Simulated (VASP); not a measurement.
# AlP (F-43m) in VASP: notebook

AlP is run at these levels: PBEsol, PBE; tasks: single point.

All numbers are computed with VASP 6.6.1; they aren't measurements. Logs are shortened: lines on timing, memory, paths and dates and some standing lists are left out, and cuts for length are marked.

### 1 The cell of the first run

Symmetry: F-43m, No. 216, cubic system. Conventional cell: a = 5.178 Å, b = 5.178 Å, c = 5.178 Å, α = 90.00°, β = 90.00°, γ = 90.00°. Within 3.0 Å of Al (site symmetry -43m) lie 4 P at 2.24 Å. P (site symmetry -43m) has 4 Al at 2.24 Å within 3.0 Å.

### 2 Single point, PBEsol

INCAR reads:

```
  PREC = Accurate
  ENCUT = 500
  EDIFF = 1E-6
  ISMEAR = 0
  SIGMA = 0.01
  LREAL = F
  LASPH = T
  NELM = 120
  ALGO = Normal
  ISIF = 2
  LWAVE = F
  LCHARG = F
  GGA = PS
  NBANDS = 11
  GGA_COMPAT = F
```

KPOINTS reads:

```
regular mesh
0
Gamma
  8 8 8
```

POSCAR reads:

```
AlP
1.0
    0.0000000000      2.5890475108      2.5890475108
    2.5890475108      0.0000000000      2.5890475108
    2.5890475108      2.5890475108      0.0000000000
Al P
1 1
Direct
    0.0000000000      0.0000000000      0.0000000000
    0.7500000000      0.7500000000      0.7500000000
```

Potentials or basis: VASP PAW PBE potentials, release 64 (Al, P).

The run is started by

```sh
> cat potpaw_PBE.64/Al/POTCAR potpaw_PBE.64/P/POTCAR > POTCAR
> mpirun -np 1 vasp_std > vasp.out
```

OUTCAR:

```text
PREC = Accurate
   ENCUT = 500
   EDIFF = 1E-6
   ISMEAR = 0
   LREAL = F
   LASPH = T
   NELM = 120
   ISIF = 2
   GGA = PS

 ion  position               nearest neighbor table
   1  0.000  0.000  0.000-   2 2.24   2 2.24   2 2.24   2 2.24
   2  0.750  0.750  0.750-   1 2.24   1 2.24   1 2.24   1 2.24

  LATTYP: Found a face centered cubic cell.
 ALAT       =     5.1780950216

  Lattice vectors:

 A1 = (   0.0000000000,   2.5890475108,   2.5890475108)
 A2 = (   2.5890475108,   0.0000000000,   2.5890475108)
 A3 = (   2.5890475108,   2.5890475108,   0.0000000000)

Analysis of symmetry for initial positions (statically):
=====================================================================
 Subroutine PRICEL returns:
 Original cell was already a primitive cell.

 Routine SETGRP: Setting up the symmetry group for a
 face centered cubic supercell.

 Subroutine GETGRP returns: Found 24 space group operations
 (whereof 24 operations were pure point group operations)
 out of a pool of 48 trial point group operations.

The static configuration has the point symmetry T_d .

Analysis of symmetry for dynamics (positions and initial velocities):
=====================================================================
 Subroutine PRICEL returns:
 Original cell was already a primitive cell.

 Routine SETGRP: Setting up the symmetry group for a
 face centered cubic supercell.

 Subroutine GETGRP returns: Found 24 space group operations
 (whereof 24 operations were pure point group operations)
 out of a pool of 48 trial point group operations.

The dynamic configuration has the point symmetry T_d .

 Subroutine INISYM returns: Found 24 space group operations
 (whereof 24 operations are pure point group operations),
 and found     1 'primitive' translations

----------------------------------------------------------------------------------------

                                     Primitive cell

  volume of cell :      34.7096

  direct lattice vectors                    reciprocal lattice vectors
     0.000000000  2.589047511  2.589047511    -0.193121215  0.193121215  0.193121215
     2.589047511  0.000000000  2.589047511     0.193121215 -0.193121215  0.193121215
     2.589047511  2.589047511  0.000000000     0.193121215  0.193121215 -0.193121215

  length of vectors
     3.661466103  3.661466103  3.661466103     0.334495756  0.334495756  0.334495756

  position of ions in fractional coordinates (direct lattice)
     0.000000000  0.000000000  0.000000000
     0.750000000  0.750000000  0.750000000

  ion indices of the primitive-cell ions
   primitive index   ion index
                 1           1
                 2           2

[... 84 lines left out ...]
   EMIN   =  10.00;   EMAX   =-10.00  energy-range for DOS
   EFERMI =   0.00;   METHOD = LEGACY
   ISMEAR =     0;   SIGMA  =   0.01  broadening in eV -4-tet -1-fermi 0-gaus
   EFERMI_NEDOS =   21; number of points for ismear=-14 and -15
   IALGO  =     38    algorithm
   IMIX   =      4    mixing-type and parameters
     AMIX     =   0.40;   BMIX     =  1.00
     AMIX_MAG =   1.60;   BMIX_MAG =  1.00
  volume/ion in A,a.u.               =      17.35       117.12
  Fermi-wavevector in a.u.,A,eV,Ry     =   1.003741  1.896795 13.707803  1.007495
  Thomas-Fermi vector in A             =   2.136312
   LORBIT       =      0    0 simple, 1 ext, 2 COOP (PROOUT), +10 PAW based schemes
   GGA     = PS    functional components
   LHFCALC =     F    Hartree Fock is set to
   AEXX    =    0.0000 exact exchange contribution
   IVDW    =     0    specifies the selected vdW correction
   LEPSILON=     F    determine dielectric tensor
   LRPA    =     F    only Hartree local field effects (RPA)
 non-spin polarized calculation
 Gauss-broadening in eV      SIGMA  =   0.01
  energy-cutoff  :      500.00
  volume of cell :       34.71
 maximum number of plane-waves:       903
   NGX = 13   NGY = 13   NGZ = 13

 number of electron       8.0000000 magnetization

 Free energy of the ion-electron system (eV)
  ---------------------------------------------------
  ext. energy  EPLUGINS =         0.00000000
  ---------------------------------------------------
  free energy    TOTEN  =       -10.65431949 eV

  energy without entropy =      -10.65431949  energy(sigma->0) =      -10.65431949

 E-fermi :   6.1522     XC(G=0):  -9.9889

 val. band max:        6.1077976838   @ k =   0.0000   0.0000   0.0000
 cond. band min:       7.1855578785   @ k =   0.5000   0.5000   0.0000
 fundamental gap:      1.0777601947
 Fermi energy:         6.1521699034

 k-point     1 :       0.0000    0.0000    0.0000
  band No.  band energies     occupation
      1      -6.4153      2.00000
      2       6.1078      2.00000
      3       6.1078      2.00000
      4       6.1078      2.00000
      5      10.6893      0.00000
      6      10.8300      0.00000
      7      10.8300      0.00000
      8      10.8300      0.00000
      9      15.0778      0.00000
     10      15.0778      0.00000
     11      17.4014      0.00000
[... 309 lines left out ...]
 k-point    24 :      -0.3750    0.2500    0.1250
  band No.  band energies     occupation
      1      -3.8951      2.00000
      2       0.2312      2.00000
      3       3.1038      2.00000
      4       4.3319      2.00000
      5      10.0209      0.00000
      6      10.8541      0.00000
      7      13.3992      0.00000
      8      14.3952      0.00000
      9      15.7962      0.00000
     10      18.1657      0.00000
     11      19.9994      0.00000

 [... further k-points ...]

------------------------ aborting loop because EDIFF is reached ----------------------------------------

  FORCE on cell =-STRESS in cart. coord.  units (eV):
  Direction    XX          YY          ZZ          XY          YZ          ZX
  --------------------------------------------------------------------------------------
  -------------------------------------------------------------------------------------
  Total        4.3491308      4.3491308      4.3491308      0.0000000      0.0000000      0.0000000
  in kB      200.7534391    200.7534391    200.7534391      0.0000000      0.0000000      0.0000000
  external PRESSURE =     200.7534391 kB  Pullay stress =       0.0000000 kB

 VOLUME and BASIS-vectors are now :
 -----------------------------------------------------------------------------
  energy-cutoff  :      500.00
  volume of cell :       34.71
      direct lattice vectors                 reciprocal lattice vectors
     0.000000000  2.589047511  2.589047511    -0.193121215  0.193121215  0.193121215
     2.589047511  0.000000000  2.589047511     0.193121215 -0.193121215  0.193121215
     2.589047511  2.589047511  0.000000000     0.193121215  0.193121215 -0.193121215

 POSITION                                       TOTAL-FORCE (eV/Angst)
 -----------------------------------------------------------------------------------
      0.00000      0.00000      0.00000        -0.000000      0.000000      0.000000
      3.88357      3.88357      3.88357         0.000000      0.000000     -0.000000
 -----------------------------------------------------------------------------------
    total drift:                               -0.000000     -0.000000     -0.000000

  FREE ENERGIE OF THE ION-ELECTRON SYSTEM (eV)
  ---------------------------------------------------
  free  energy   TOTEN  =       -10.6543194936 eV

  energy  without entropy=      -10.6543194936  energy(sigma->0) =      -10.65431949
```

It took 9.6 s on 1 thread of Intel Xeon Platinum 8488C (Sapphire Rapids), shared host; peak memory 0.15 GiB.

Results:

| Quantity | Value |
| --- | --- |
| Free energy | -10.6543 eV |
| Pressure | 20.1 GPa |
| Band gap on the k mesh | 1.08 eV (least direct gap 3.55 eV) |

Levels at points of the mesh, in eV from the valence-band top:
```
           k point  band 1  band 2  band 3  band 4  band 5  band 6  band 7  band 8
(0.00, 0.00, 0.00)  -12.52    0.00    0.00    0.00    4.58    4.72    4.72    4.72
(0.50, 0.00, 0.00)  -10.40   -6.36   -0.86   -0.86    3.33    4.75    4.75    8.47
(0.50, 0.50, 0.00)   -9.55   -5.93   -2.47   -2.47    1.08    2.27   12.29   12.29
```

Caveat: the cell stands under pressure; the PAW data sets were made with another functional, which shifts forces and pressure a little. A k mesh can miss the band edges.

### 3 Single point, PBE

This run uses another cell than the first one, of 20.46 Å³/atom.

INCAR reads:

```
PREC = Accurate ; ENCUT = 500
EDIFF = 1E-6 ; ISMEAR = 0
SIGMA = 0.02 ; LREAL = F
LASPH = T ; NELM = 120
ALGO = Normal ; ISIF = 2
LWAVE = F ; LCHARG = F
GGA = PE ; NBANDS = 11
GGA_COMPAT = F
```

KPOINTS is that of step 2.

POSCAR reads:

```
AlP
1.0
    0.0000000000      2.7351727429      2.7351727429
    2.7351727429      0.0000000000      2.7351727429
    2.7351727429      2.7351727429      0.0000000000
Al P
1 1
Direct
    0.0000000000      0.0000000000      0.0000000000
    0.7500000000      0.7500000000      0.7500000000
```

Potentials or basis: VASP PAW PBE potentials, release 64 (Al, P).

The run is started by

```sh
> cat potpaw_PBE.64/Al/POTCAR potpaw_PBE.64/P/POTCAR > POTCAR
> mpirun -np 1 vasp_std > vasp.out
```

Run time: 11 s. Hardware: 1 thread of Intel Xeon Platinum 8488C (Sapphire Rapids), shared host; peak memory 0.15 GiB.

It converged, with:

| Property | Result |
| --- | --- |
| Free energy | -10.3726 eV |
| Pressure | 1.7 GPa |
| Band gap on the k mesh | 1.59 eV (least direct gap 3.26 eV) |

Levels at points of the mesh, in eV from the valence-band top:
```
           k point  band 1  band 2  band 3  band 4  band 5  band 6  band 7  band 8
(0.00, 0.00, 0.00)  -11.47    0.00    0.00    0.00    3.26    4.55    4.55    4.55
(0.50, 0.00, 0.00)   -9.81   -5.50   -0.76   -0.76    2.79    4.82    4.82    8.26
(0.50, 0.50, 0.00)   -9.15   -5.29   -2.09   -2.09    1.59    2.47   11.02   11.02
```

A k mesh can miss the band edges. PBE gaps usually lie below the measured ones, often by a third to a half.
